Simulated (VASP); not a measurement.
# Cr (P3_121) in VASP: relaxation of cell and atoms with r2SCAN

Aim: the relaxation of cell and atoms of Cr with r2SCAN.

Everything below comes from runs of VASP 6.6.1. Logs are shortened: lines on timing, memory, paths and dates and some standing lists are left out, and cuts for length are marked.

### Step 1. The cell of the first run

It takes space group P3_121 (No. 152, trigonal). Conventional cell: a = 3.441 Å, b = 3.441 Å, c = 3.904 Å, α = 90.00°, β = 90.00°, γ = 120.00°. Within 2.5 Å of Cr (site symmetry 2) lie 2 Cr at 1.87 Å.

### Step 2. Relaxation of cell and atoms, r2SCAN

Contents of POSCAR:

```
Cr
1.0
    3.4412579625      0.0000000000      0.0000000000
   -1.7206289813      2.9802168165      0.0000000000
    0.0000000000      0.0000000000      3.9042223541
Cr
3
Direct
    0.2254000000      0.0000000000      0.3333333333
    0.0000000000      0.2254000000      0.6666666667
    0.7746000000      0.7746000000      0.0000000000
```

Contents of INCAR.step1:

```
SYSTEM = Cr
PREC     = Accurate       ! precision mode
ENCUT    = 770            ! plane-wave cutoff, eV
ISMEAR   = 0              ! smearing method
SIGMA    = 0.1            ! smearing width, eV
LREAL    = .False.        ! projectors in reciprocal space
LASPH    = .True.         ! aspherical terms in the spheres
NELM     = 120            ! most SCF steps
GGA      = PE             ! functional
ALGO     = Normal         ! electronic algorithm
EDIFF    = 1E-5           ! SCF threshold, eV
LWAVE    = .True.         ! write WAVECAR
LCHARG   = .False.        ! write CHGCAR
GGA_COMPAT= .False.      
IBRION   = 2              ! ionic algorithm
ISIF     = 3              ! what is computed and relaxed
EDIFFG   = -0.005         ! ionic threshold
NELMIN   = 4            
NSW      = 100            ! ionic steps
```

Contents of INCAR.step2:

```
SYSTEM = Cr
PREC     = Accurate       ! precision mode
ENCUT    = 770            ! plane-wave cutoff, eV
EDIFF    = 1E-7           ! SCF threshold, eV
ISMEAR   = 0              ! smearing method
SIGMA    = 0.1            ! smearing width, eV
LREAL    = .False.        ! projectors in reciprocal space
LASPH    = .True.         ! aspherical terms in the spheres
NELM     = 120            ! most SCF steps
ALGO     = Normal         ! electronic algorithm
ISIF     = 3              ! what is computed and relaxed
LWAVE    = .False.        ! write WAVECAR
LCHARG   = .False.        ! write CHGCAR
METAGGA  = R2SCAN         ! meta-GGA
LMIXTAU  = .True.       
IBRION   = 2              ! ionic algorithm
NSW      = 90             ! ionic steps
EDIFFG   = -0.04          ! ionic threshold
ISTART   = 1            
GGA_COMPAT= .False.      
NELMIN   = 4
```

Contents of KPOINTS:

```
regular mesh
0
Gamma
  6 6 4
  0 0 0
```

Potentials or basis: VASP PAW PBE potentials, release 64 (Cr_sv).

On the command line:

```sh
cat potpaw_PBE.64/Cr_sv/POTCAR > POTCAR
cp INCAR.step1 INCAR
mpirun -np 1 vasp_std > vasp.out
cp INCAR.step2 INCAR
mpirun -np 1 vasp_std > vasp.out
```

OUTCAR:

```text
SYSTEM = Cr
   PREC = Accurate
   ENCUT = 770
   EDIFF = 1E-7
   ISMEAR = 0
   LREAL = .False.
   LASPH = .True.
   NELM = 120
   ISIF = 3
   METAGGA = R2SCAN
   IBRION = 2
   NSW = 90
   EDIFFG = -0.04
   ISTART = 1
   NELMIN = 4

 ion  position               nearest neighbor table
   1  0.225  0.000  0.333-   3 1.87   2 1.87   3 2.71   3 2.71   2 2.71   2 2.71
   2  0.000  0.225  0.667-   3 1.87   1 1.87   3 2.71   3 2.71   1 2.71   1 2.71
   3  0.775  0.775  0.000-   1 1.87   2 1.87   2 2.71   1 2.71   1 2.71   2 2.71

  LATTYP: Found a hexagonal cell.
 ALAT       =     3.4412579625
 C/A-ratio  =     1.1345334749

  Lattice vectors:

 A1 = (   3.4412579625,   0.0000000000,   0.0000000000)
 A2 = (  -1.7206289813,   2.9802168165,   0.0000000000)
 A3 = (   0.0000000000,   0.0000000000,   3.9042223541)

Analysis of symmetry for initial positions (statically):
=====================================================================
 Subroutine PRICEL returns:
 Original cell was already a primitive cell.

 Routine SETGRP: Setting up the symmetry group for a
 hexagonal supercell.

 Subroutine GETGRP returns: Found  6 space group operations
 (whereof  2 operations were pure point group operations)
 out of a pool of 24 trial point group operations.

The static configuration has the point symmetry C_2 .
 The point group associated with its full space group is D_3 .

Analysis of symmetry for dynamics (positions and initial velocities):
=====================================================================
 Subroutine PRICEL returns:
 Original cell was already a primitive cell.

 Routine SETGRP: Setting up the symmetry group for a
 hexagonal supercell.

 Subroutine GETGRP returns: Found  6 space group operations
 (whereof  2 operations were pure point group operations)
 out of a pool of 24 trial point group operations.

The dynamic configuration has the point symmetry C_2 .
 The point group associated with its full space group is D_3 .

 Subroutine INISYM returns: Found  6 space group operations
 (whereof  2 operations are pure point group operations),
 and found     1 'primitive' translations

----------------------------------------------------------------------------------------

                                     Primitive cell

  volume of cell :      40.0405

  direct lattice vectors                    reciprocal lattice vectors
     3.441257962  0.000000000  0.000000000     0.290591409  0.167773028  0.000000000
    -1.720628981  2.980216817  0.000000000     0.000000000  0.335546056  0.000000000
     0.000000000  0.000000000  3.904222354     0.000000000  0.000000000  0.256132953

  length of vectors
     3.441257962  3.441257963  3.904222354     0.335546056  0.335546056  0.256132953

  position of ions in fractional coordinates (direct lattice)
     0.225400000  0.000000000  0.333333333
     0.000000000  0.225400000  0.666666667
     0.774600000  0.774600000  0.000000000

  ion indices of the primitive-cell ions
   primitive index   ion index
                 1           1
                 2           2
                 3           3

----------------------------------------------------------------------------------------

 KPOINTS: regular mesh

Automatic generation of k-mesh.
 Grid dimensions read from file:
 generate k-points for:    6    6    4

 Generating k-lattice:

  Cartesian coordinates                     Fractional coordinates (reciprocal lattice)
     0.048431901  0.027962171  0.000000000     0.166666667  0.000000000  0.000000000
     0.000000000  0.055924343  0.000000000     0.000000000  0.166666667  0.000000000
     0.000000000  0.000000000  0.064033238     0.000000000  0.000000000  0.250000000

  Length of vectors
     0.055924343  0.055924343  0.064033238

  Shift w.r.t. Gamma in fractional coordinates (k-lattice)
     0.000000000  0.000000000  0.000000000

 Subroutine IBZKPT returns following result:
 ===========================================

 Found     24 irreducible k-points:

 Following reciprocal coordinates:
            Coordinates               Weight
  0.000000  0.000000  0.000000      1.000000
  0.166667 -0.000000  0.000000      6.000000
  0.333333  0.000000  0.000000      6.000000
  0.500000  0.000000  0.000000      3.000000
  0.166667  0.166667  0.000000      6.000000
  0.333333  0.166667  0.000000     12.000000
[... 16 lines left out ...]
  0.333333  0.166667  0.500000     12.000000
  0.333333  0.333333  0.500000      2.000000
   k-points           NKPTS =     24   k-points in BZ     NKDIM =     24   number of bands    NBANDS=     25
   number of dos      NEDOS =    301   number of ions     NIONS =      3
   total plane-waves  NPLWV =  36864
   dimension x,y,z NGX =    32 NGY =   32 NGZ =   36
   dimension x,y,z NGXF=    64 NGYF=   64 NGZF=   72
   ions per type =               3
   NGX,Y,Z   is equivalent  to a cutoff of  15.46, 15.46, 15.33 a.u.
   NGXF,Y,Z  is equivalent  to a cutoff of  30.92, 30.92, 30.66 a.u.
 SYSTEM =  Cr
   PREC   = accura    normal or accurate (medium, high low for compatibility)
   ISTART =      1    job   : 0-new  1-cont  2-samecut
   ICHARG =      0    charge: 1-file 2-atom 10-const
   ISPIN  =      1    spin polarized calculation?
   LNONCOLLINEAR =      F non collinear calculations
   LSORBIT =      F    spin-orbit coupling
   LASPH  =      T    aspherical Exc in radial PAW
   ENCUT  =  770.0 eV  56.59 Ry    7.52 a.u.   7.79  7.79  8.83*2*pi/ulx,y,z
   NELM   =    120;   NELMIN=  4; NELMDL=  0     # of ELM steps
   EDIFF  = 0.1E-06   stopping-criterion for ELM
   LREAL  =      F    real-space projection
   EDIFFG = -.4E-01   stopping-criterion for IOM
   NSW    =     90    number of steps for IOM
   IBRION =      2    ionic relax: 0-MD 1-quasi-New 2-CG
   NFREE  =      1    steps in history (QN), initial steepest desc. (CG)
   ISIF   =      3    stress and relaxation
   ISYM   =      2    0-nonsym 1-usesym 2-fastsym
   POTIM  = 0.5000    time-step for ionic-motion
   TEBEG  =    0.0;   TEEND  =   0.0 temperature during run
   PSTRESS=    0.0 pullay stress
   NELECT =      42.0000    total number of electrons
   NUPDOWN=      -1.0000    fix difference up-down
   EMIN   =  10.00;   EMAX   =-10.00  energy-range for DOS
   EFERMI =   0.00;   METHOD = LEGACY
   ISMEAR =     0;   SIGMA  =   0.10  broadening in eV -4-tet -1-fermi 0-gaus
   EFERMI_NEDOS =   21; number of points for ismear=-14 and -15
   IALGO  =     38    algorithm
   IMIX   =      4    mixing-type and parameters
     AMIX     =   0.40;   BMIX     =  1.00
     AMIX_MAG =   1.60;   BMIX_MAG =  1.00
  volume/ion in A,a.u.               =      13.35        90.07
  Fermi-wavevector in a.u.,A,eV,Ry     =   1.663380  3.143332 37.645033  2.766832
  Thomas-Fermi vector in A             =   2.750107
   LORBIT       =      0    0 simple, 1 ext, 2 COOP (PROOUT), +10 PAW based schemes
   METAGGA = R2SCAN    functional components
   LHFCALC =     F    Hartree Fock is set to
   AEXX    =    0.0000 exact exchange contribution
   IVDW    =     0    specifies the selected vdW correction
   LEPSILON=     F    determine dielectric tensor
   LRPA    =     F    only Hartree local field effects (RPA)
 conjugate gradient relaxation of ions
 non-spin polarized calculation
 Gauss-broadening in eV      SIGMA  =   0.10
  energy-cutoff  :      770.00
  volume of cell :       40.04
 maximum number of plane-waves:      1968
 NGX is ok and might be reduce to    32

--------------------------------------- Ionic step        1  -------------------------------------------

 number of electron      42.0000013 magnetization

 Free energy of the ion-electron system (eV)
  ---------------------------------------------------
  ext. energy  EPLUGINS =         0.00000000
  ---------------------------------------------------
  free energy    TOTEN  =       -39.11480276 eV

  energy without entropy =      -39.09774767  energy(sigma->0) =      -39.10627521

------------------------ aborting loop because EDIFF is reached ----------------------------------------

  FORCE on cell =-STRESS in cart. coord.  units (eV):
  Direction    XX          YY          ZZ          XY          YZ          ZX
  --------------------------------------------------------------------------------------
  -------------------------------------------------------------------------------------
  Total        2.8940117      2.8940117      5.5271846     -0.0000000      0.0000000     -0.0000000
  in kB      115.8007114    115.8007114    221.1642440     -0.0000000      0.0000000     -0.0000000
  external PRESSURE =     150.9218889 kB  Pullay stress =       0.0000000 kB
[... 22 lines left out ...]
  energy  without entropy=      -39.0977476687  energy(sigma->0) =      -39.10627521

--------------------------------------- Ionic step        2  -------------------------------------------

 number of electron      42.0000002 magnetization

 E-fermi :   9.1361     XC(G=0): -12.7660

 val. band max:        9.1229693273   @ k =   0.3333   0.1667   0.0000
 cond. band min:       9.2236868596   @ k =  -0.1667   0.5000   0.2500
 fundamental gap:      0.1007175323
 Fermi energy:         9.1361020706

 k-point     1 :       0.0000    0.0000    0.0000
  band No.  band energies     occupation
      1     -65.3245      2.00000
      2     -65.1094      2.00000
      3     -65.1094      2.00000
      4     -35.6233      2.00000
      5     -35.5983      2.00000
      6     -35.5983      2.00000
[... 728 lines left out ...]
  FREE ENERGIE OF THE ION-ELECTRON SYSTEM (eV)
  ---------------------------------------------------
  free  energy   TOTEN  =       -40.1489881354 eV

  energy  without entropy=      -40.1254352394  energy(sigma->0) =      -40.13721169

[... ionic steps 4 to 20 ...]

--------------------------------------- Ionic step       21  -------------------------------------------

 number of electron      41.9999999 magnetization

------------------------ aborting loop because EDIFF is reached ----------------------------------------

  FORCE on cell =-STRESS in cart. coord.  units (eV):
  Direction    XX          YY          ZZ          XY          YZ          ZX
  --------------------------------------------------------------------------------------
  -------------------------------------------------------------------------------------
  Total        0.1952474      0.1952474      0.2412243     -0.0000000     -0.0000000      0.0000000
  in kB        9.3133911      9.3133911     11.5065109     -0.0000000     -0.0000000      0.0000000
  external PRESSURE =      10.0444310 kB  Pullay stress =       0.0000000 kB
[... 59 lines left out ...]
  energy  without entropy=      -44.4995446101  energy(sigma->0) =      -44.50604953

--------------------------------------- Ionic step       23  -------------------------------------------

 number of electron      42.0000000 magnetization

 Free energy of the ion-electron system (eV)
  ---------------------------------------------------
  ext. energy  EPLUGINS =         0.00000000
  ---------------------------------------------------
  free energy    TOTEN  =       -44.51295909 eV

  energy without entropy =      -44.49990225  energy(sigma->0) =      -44.50643067

 E-fermi :  14.3976     XC(G=0): -15.1219

 val. band max:       14.3798248919   @ k =  -0.1667   0.5000   0.2500
 cond. band min:      14.4294661936   @ k =   0.3333   0.0000   0.5000
 fundamental gap:      0.0496413016
 Fermi energy:        14.3976398029

 k-point     1 :       0.0000    0.0000    0.0000
  band No.  band energies     occupation
      1     -60.3880      2.00000
      2     -60.0956      2.00000
      3     -60.0956      2.00000
      4     -30.5944      2.00000
      5     -30.5918      2.00000
      6     -30.5918      2.00000
[... 691 lines left out ...]
  FREE ENERGIE OF THE ION-ELECTRON SYSTEM (eV)
  ---------------------------------------------------
  free  energy   TOTEN  =       -44.5129590911 eV

  energy  without entropy=      -44.4999022529  energy(sigma->0) =      -44.50643067

 reached required accuracy - stopping structural energy minimisation
```

It took 64 min on 1 thread of Intel Xeon Platinum 8488C (Sapphire Rapids), shared host; peak memory 0.23 GiB.

What came out:

```yaml
Free_energy: -44.5130 eV
Relaxed_volume: 11.23 Å³/atom
Relaxed_cell: a = 3.941 Å, b = 3.941 Å, c = 2.505 Å, α = 90.00°, β = 90.00°, γ = 120.00°
Space_group_after_relaxing_to_0.1_Å: Im-3m (No. 229)
Energy_gained_by_relaxing: 1799.4 meV/atom
Ionic_steps: 23
Pressure_after_relaxing: 0.1 GPa
Largest_force_after_relaxing: 0.019 eV/Å
Band_gap_on_the_k_mesh: zero (bands 21 and 22 overlap by 2.53 eV)
```

Forces on the atoms (eV/Å):
```
Cr   0.019  0.000  0.000
Cr  -0.010  0.017  0.000
Cr  -0.010 -0.017  0.000
```

Stress tensor (GPa, compression positive):
```
0.08 0.00 0.00
0.00 0.08 0.00
0.00 0.00 0.20
```

The path:
```tsv
step	energy change (eV)	largest force (eV/Å)	pressure (GPa)	volume (Å³)
1	0.0000	4.5030	15.09	40.04
2	-0.8148	0.6900	-27.73	47.75
3	-1.0342	1.3924	-18.03	44.80
4	-2.1981	0.9037	-5.15	38.48
5	-2.3466	0.1557	7.54	35.93
6	-2.8111	0.9506	1.93	36.33
7	-2.9338	3.2187	11.47	35.85
8	-3.0753	2.8676	3.39	36.39
9	-3.2754	2.9465	1.06	36.66
10	-3.5902	2.7152	-3.23	37.14
11	-3.7773	2.6531	-3.80	36.88
12	-4.3316	2.5578	-4.75	36.12
13	-5.1597	1.0997	-4.10	34.61
14	-3.8020	5.0271	41.21	31.73
15	-5.2723	0.4513	-1.61	34.10
16	-5.2923	0.1483	0.98	33.75
17	-5.2935	0.0292	0.45	33.82
18	-5.3726	0.0722	-0.84	33.85
19	-5.3965	0.1073	-1.18	33.85
20	-5.3966	0.1102	-1.22	33.85
21	-5.3976	0.0522	1.00	33.59
22	-5.3978	0.0693	0.42	33.66
23	-5.3982	0.0193	0.12	33.69
```

Final structure:
```
Cr
1.0
     3.94095    0.00000    0.00000
    -1.97047    3.41296    0.00000
     0.00000    0.00000    2.50510
Cr
3
Direct
  0.33306 0.00000 0.33333
  0.00000 0.33306 0.66667
  0.66694 0.66694 0.00000
```

Caveat: the k points lie up to 0.63 Å⁻¹ apart in the final cell, too coarse for converged energies and pressures of a metal; the volume moved by over 15 % at a fixed basis, so the end points are rough; the PAW data sets were made with another functional, which shifts forces and pressure a little; the run has no spin polarisation. Spin polarisation is off, so any magnetic state and its effect on volume and gap are missing.

The gap in the log of VASP goes by the Fermi energy; the results here count the filled bands.